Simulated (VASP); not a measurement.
# SrO in VASP: notebook, part 2 of 2

VASP 6.6.1.

### 3 Single point, r2SCAN

This run uses another cell than the first one, of 18.10 Å³/atom.

File POSCAR:

```
SrO
1.0
    4.4863742577      0.0000000000      0.0000000000
    0.0000000000      4.4863742577      0.0000000000
    0.0000000000      0.0000000000      3.5966252849
Sr O
2 2
Direct
    0.5000000000      0.0000000000      0.2703680608
    0.0000000000      0.5000000000      0.7296319392
    0.0000000000      0.0000000000      0.0000000000
    0.5000000000      0.5000000000      0.0000000000
```

File INCAR.step1:

```
PREC = Accurate ; ENCUT = 520
ISMEAR = 0 ; SIGMA = 0.05
LREAL = False ; LASPH = True
NELM = 80 ; NBANDS = 24
GGA = PE ; ALGO = Normal
EDIFF = 1E-4 ; LWAVE = True
LCHARG = False
```

File INCAR.step2:

```
PREC = Accurate ; ENCUT = 520
EDIFF = 1E-6 ; ISMEAR = 0
SIGMA = 0.05 ; LREAL = False
LASPH = True ; NELM = 80
ALGO = Normal ; ISIF = 2
LWAVE = False ; LCHARG = True
METAGGA = R2SCAN ; LMIXTAU = True
LELF = True ; LVHAR = True
NBANDS = 24 ; ISTART = 1
```

File KPOINTS:

```
Automatic mesh
0
Gamma
  8 8 10
```

Potentials or basis: VASP PAW PBE potentials, release 64 (Sr_sv, O).

Started as:

```sh
> cat potpaw_PBE.64/Sr_sv/POTCAR potpaw_PBE.64/O/POTCAR > POTCAR
> cp INCAR.step1 INCAR
> mpirun -np 1 vasp_std > vasp.out
> cp INCAR.step2 INCAR
> mpirun -np 1 vasp_std > vasp.out
```

OUTCAR:

```text
PREC = Accurate
   ENCUT = 520
   EDIFF = 1E-6
   ISMEAR = 0
   LREAL = False
   LASPH = True
   NELM = 80
   ISIF = 2
   METAGGA = R2SCAN
   ISTART = 1

 ion  position               nearest neighbor table
   1  0.500  0.000  0.270-   3 2.44   4 2.44   4 2.44   3 2.44   4 3.45   3 3.45   3 3.45   4 3.45
                             2 3.58   2 3.58   2 3.58   2 3.58   2 3.72   2 3.72   2 3.72   2 3.72
   2  0.000  0.500  0.730-   3 2.44   4 2.44   3 2.44   4 2.44   3 3.45   3 3.45   4 3.45   4 3.45
                             1 3.58   1 3.58   1 3.58   1 3.58   1 3.72   1 3.72   1 3.72   1 3.72
   3  0.000  0.000  0.000-   1 2.44   2 2.44   2 2.44   1 2.44   2 3.45   2 3.45   1 3.45   1 3.45

   4  0.500  0.500  0.000-   1 2.44   2 2.44   1 2.44   2 2.44   2 3.45   1 3.45   2 3.45   1 3.45

  LATTYP: Found a simple tetragonal cell.
 ALAT       =     4.4863742577
 C/A-ratio  =     0.8016774969

  Lattice vectors:

 A1 = (   4.4863742577,   0.0000000000,   0.0000000000)
 A2 = (   0.0000000000,   4.4863742577,   0.0000000000)
 A3 = (   0.0000000000,   0.0000000000,   3.5966252849)

Analysis of symmetry for initial positions (statically):
[... 181 lines left out ...]

 val. band max:        1.4674436183   @ k =   0.2500   0.2500   0.0000
 cond. band min:       4.6034219801   @ k =   0.0000   0.0000   0.0000
 fundamental gap:      3.1359783617
 Fermi energy:         1.8074953327

 k-point     1 :       0.0000    0.0000    0.0000
  band No.  band energies     occupation
      1     -32.6904      2.00000
      2     -32.5160      2.00000
      3     -15.4623      2.00000
      4     -14.6997      2.00000
      5     -14.3856      2.00000
      6     -14.3856      2.00000
[... 637 lines left out ...]
     23      11.3659      0.00000
     24      11.3659      0.00000

 [... further k-points ...]

------------------------ aborting loop because EDIFF is reached ----------------------------------------

  FORCE on cell =-STRESS in cart. coord.  units (eV):
  Direction    XX          YY          ZZ          XY          YZ          ZX
  --------------------------------------------------------------------------------------
  -------------------------------------------------------------------------------------
  Total       -0.4391856     -0.4391856     -0.7024460      0.0000000      0.0000000      0.0000000
  in kB       -9.7201397     -9.7201397    -15.5466688      0.0000000      0.0000000      0.0000000
  external PRESSURE =     -11.6623161 kB  Pullay stress =       0.0000000 kB

 VOLUME and BASIS-vectors are now :
 -----------------------------------------------------------------------------
  energy-cutoff  :      520.00
  volume of cell :       72.39
      direct lattice vectors                 reciprocal lattice vectors
     4.486374258  0.000000000  0.000000000     0.222897142  0.000000000  0.000000000
     0.000000000  4.486374258  0.000000000     0.000000000  0.222897142  0.000000000
     0.000000000  0.000000000  3.596625285     0.000000000  0.000000000  0.278038417

 POSITION                                       TOTAL-FORCE (eV/Angst)
 -----------------------------------------------------------------------------------
      2.24319      0.00000      0.97241         0.000000      0.000000      0.102294
      0.00000      2.24319      2.62421         0.000000      0.000000     -0.102294
      0.00000      0.00000      0.00000         0.000000      0.000000      0.000000
      2.24319      2.24319      0.00000         0.000000      0.000000      0.000000
 -----------------------------------------------------------------------------------
    total drift:                                0.000000      0.000000      0.000000

  FREE ENERGIE OF THE ION-ELECTRON SYSTEM (eV)
  ---------------------------------------------------
  free  energy   TOTEN  =       -52.9126313616 eV

  energy  without entropy=      -52.9126313616  energy(sigma->0) =      -52.91263136
```

OSZICAR.step1:

```text
N       E                     dE             d eps       ncg     rms          rms(c)
DAV:   1     0.174478083643E+03    0.17448E+03   -0.16071E+04  4320   0.126E+03
DAV:   2    -0.180119674594E+02   -0.19249E+03   -0.18287E+03  6296   0.282E+02
DAV:   3    -0.278503594791E+02   -0.98384E+01   -0.97786E+01  6448   0.570E+01
DAV:   4    -0.281087015963E+02   -0.25834E+00   -0.25826E+00  5896   0.721E+00
DAV:   5    -0.281104158364E+02   -0.17142E-02   -0.17142E-02  6032   0.715E-01    0.254E+01
DAV:   6    -0.232759446950E+02    0.48345E+01   -0.22539E+01  4800   0.263E+01    0.274E+01
DAV:   7    -0.230481002090E+02    0.22784E+00   -0.18492E+00  5720   0.824E+00    0.151E+01
DAV:   8    -0.229916835409E+02    0.56417E-01   -0.36397E-01  5176   0.439E+00    0.207E+00
DAV:   9    -0.229946050642E+02   -0.29215E-02   -0.30560E-02  7176   0.112E+00    0.353E-01
DAV:  10    -0.229964450285E+02   -0.18400E-02   -0.31277E-03  5024   0.379E-01    0.107E-01
DAV:  11    -0.229966562547E+02   -0.21123E-03   -0.45612E-04  5224   0.144E-01    0.521E-02
DAV:  12    -0.229966877656E+02   -0.31511E-04   -0.61184E-05  3280   0.578E-02
   1 F= -.22996688E+02 E0= -.22996688E+02  d E =-.834275E-17
```

Wall time 11 min (1 thread of Oxide Virtual Turin-like, shared host); peak memory 0.25 GiB.

What came out:

* Free energy: -52.9126 eV
* Pressure: -1.2 GPa
* Largest force: 0.102 eV/Å
* Band gap on the k mesh: 3.14 eV (least direct gap 3.21 eV)

Forces in eV/Å, atoms in the order of the input:
```
Sr   0.000  0.000  0.102
Sr   0.000  0.000 -0.102
O    0.000  0.000  0.000
O    0.000  0.000  0.000
```

Levels at points of the mesh, in eV from the valence-band top:
```tsv
k point	band 14	band 15	band 16	band 17	band 18	band 19
(0.00, 0.00, 0.00)	-0.53	-0.08	-0.08	3.14	5.13	5.15
(0.50, 0.00, 0.00)	-0.75	-0.56	-0.56	4.39	4.39	6.25
(0.50, 0.50, 0.00)	-0.71	-0.24	-0.24	4.61	4.61	5.76
(0.00, 0.00, 0.50)	-1.50	-0.42	-0.42	6.86	6.86	7.14
(0.50, 0.00, 0.50)	-1.23	-0.95	-0.95	6.11	6.11	6.45
(0.50, 0.50, 0.50)	-1.08	-0.54	-0.54	5.82	5.82	5.91
```

Caveat: the PAW data sets were made with another functional, which shifts forces and pressure a little.

### 4 Single point, PBE

This run uses another cell than the first one, of 17.92 Å³/atom.

File INCAR:

```
PREC     = Accurate       # precision mode
ENCUT    = 520            # plane-wave cutoff, eV
EDIFF    = 1E-6           # SCF threshold, eV
ISMEAR   = 0              # smearing method
SIGMA    = 0.05           # smearing width, eV
LREAL    = F              # projectors in reciprocal space
LASPH    = T              # aspherical terms in the spheres
NELM     = 100            # most SCF steps
ALGO     = Normal         # electronic algorithm
ISIF     = 2              # what is computed and relaxed
LWAVE    = F              # write WAVECAR
LCHARG   = T              # write CHGCAR
GGA      = PE             # functional
LELF     = T              # ELF
LVHAR    = T            
NBANDS   = 24             # bands
```

KPOINTS is that of step 3.

Changes to POSCAR since step 3:

```diff
@@ -3,3 +3,3 @@
     4.4863742577      0.0000000000      0.0000000000
-    0.0000000000      4.4863742577      0.0000000000
+    0.0000000000      4.4415105151      0.0000000000
     0.0000000000      0.0000000000      3.5966252849
```

Potentials or basis: VASP PAW PBE potentials, release 64 (Sr_sv, O).

Started as:

```sh
> cat potpaw_PBE.64/Sr_sv/POTCAR potpaw_PBE.64/O/POTCAR > POTCAR
> mpirun -np 1 vasp_std > vasp.out
```

OUTCAR:

```text
PREC = Accurate
   ENCUT = 520
   EDIFF = 1E-6
   ISMEAR = 0
   LREAL = F
   LASPH = T
   NELM = 100
   ISIF = 2
   GGA = PE

 ion  position               nearest neighbor table
   1  0.500  0.000  0.270-   4 2.42   4 2.42   3 2.44   3 2.44   4 3.44   4 3.44   3 3.45   3 3.45
                             2 3.56   2 3.56   2 3.56   2 3.56   2 3.71   2 3.71   2 3.71   2 3.71
   2  0.000  0.500  0.730-   3 2.42   3 2.42   4 2.44   4 2.44   3 3.44   3 3.44   4 3.45   4 3.45
                             1 3.56   1 3.56   1 3.56   1 3.56   1 3.71   1 3.71   1 3.71   1 3.71
[... 858 lines left out ...]
  -------------------------------------------------------------------------------------
  Total        0.6933514      1.1095242      0.3019730      0.0000000      0.0000000      0.0000000
  in kB       15.5003892     24.8042439      6.7508323      0.0000000      0.0000000      0.0000000
  external PRESSURE =      15.6851551 kB  Pullay stress =       0.0000000 kB

 VOLUME and BASIS-vectors are now :
 -----------------------------------------------------------------------------
  energy-cutoff  :      520.00
  volume of cell :       71.67
      direct lattice vectors                 reciprocal lattice vectors
     4.486374258  0.000000000  0.000000000     0.222897142  0.000000000  0.000000000
     0.000000000  4.441510515  0.000000000     0.000000000  0.225148628  0.000000000
     0.000000000  0.000000000  3.596625285     0.000000000  0.000000000  0.278038417

 POSITION                                       TOTAL-FORCE (eV/Angst)
 -----------------------------------------------------------------------------------
      2.24319      0.00000      0.97241         0.000000      0.000000      0.133311
      0.00000      2.22076      2.62421         0.000000      0.000000     -0.133311
      0.00000      0.00000      0.00000         0.000000      0.000000      0.073659
      2.24319      2.22076      0.00000         0.000000      0.000000     -0.073659
 -----------------------------------------------------------------------------------
    total drift:                                0.000000      0.000000      0.000000

  FREE ENERGIE OF THE ION-ELECTRON SYSTEM (eV)
  ---------------------------------------------------
  free  energy   TOTEN  =       -22.9888996920 eV

  energy  without entropy=      -22.9888996920  energy(sigma->0) =      -22.98889969
```

OSZICAR:

```text
N       E                     dE             d eps       ncg     rms          rms(c)
DAV:   1     0.174418409993E+03    0.17442E+03   -0.16045E+04  7200   0.126E+03
DAV:   2    -0.175936547943E+02   -0.19201E+03   -0.18190E+03 10288   0.283E+02
DAV:   3    -0.278539996967E+02   -0.10260E+02   -0.10196E+02 10960   0.580E+01
DAV:   4    -0.281111612901E+02   -0.25716E+00   -0.25710E+00  9880   0.729E+00
DAV:   5    -0.281129907104E+02   -0.18294E-02   -0.18294E-02 10136   0.715E-01    0.260E+01
DAV:   6    -0.232611279150E+02    0.48519E+01   -0.22456E+01  7944   0.265E+01    0.279E+01
DAV:   7    -0.230396233418E+02    0.22150E+00   -0.18167E+00  9656   0.823E+00    0.154E+01
DAV:   8    -0.229840684811E+02    0.55555E-01   -0.35997E-01  8608   0.436E+00    0.213E+00
DAV:   9    -0.229868427975E+02   -0.27743E-02   -0.31118E-02 12024   0.113E+00    0.351E-01
DAV:  10    -0.229886549758E+02   -0.18122E-02   -0.31495E-03  8344   0.381E-01    0.112E-01
DAV:  11    -0.229888679259E+02   -0.21295E-03   -0.44884E-04  9448   0.143E-01    0.542E-02
DAV:  12    -0.229888990236E+02   -0.31098E-04   -0.61176E-05  8352   0.556E-02    0.140E-02
DAV:  13    -0.229888996920E+02   -0.66841E-06   -0.33133E-06  9360   0.121E-02
   1 F= -.22988900E+02 E0= -.22988900E+02  d E =-.290374E-11
```

Wall time 5.7 min (1 thread of Oxide Virtual Turin-like, shared host); peak memory 0.31 GiB.

What came out:

- Free energy: -22.9889 eV
- Pressure: 1.6 GPa
- Largest force: 0.133 eV/Å
- Band gap on the k mesh: 2.57 eV (least direct gap 2.64 eV)

Forces on the atoms (eV/Å):
```
Sr   0.000  0.000  0.133
Sr   0.000  0.000 -0.133
O    0.000  0.000  0.074
O    0.000  0.000 -0.074
```

A k mesh can miss the band edges.

### 5 Overview

| level | cell | gap on the mesh (eV) | pressure (GPa) | largest force (eV/Å) |
| --- | --- | --- | --- | --- |
| PBE | a = 4.553, b = 4.553, c = 3.841 Å, 4 atoms, atomic positions A | 1.89 | -0.8 | 0.07 |
| r2SCAN | a = 4.486, b = 4.486, c = 3.597 Å, 4 atoms, atomic positions B | 3.14 | -1.2 | 0.10 |
| PBE | a = 4.486, b = 4.442, c = 3.597 Å, 4 atoms, atomic positions B | 2.57 | 1.6 | 0.13 |

Alike in all rows: task single point; potentials or basis VASP PAW PBE potentials, release 64 (Sr_sv, O); no spin polarisation; k mesh 8 × 8 × 10; cutoff (eV) 520; smearing gaussian 0.05 eV.

Caveats: the PAW data sets were made with another functional, which shifts forces and pressure a little (at least some runs).

Absolute energies hang on the potentials; compare differences alone.
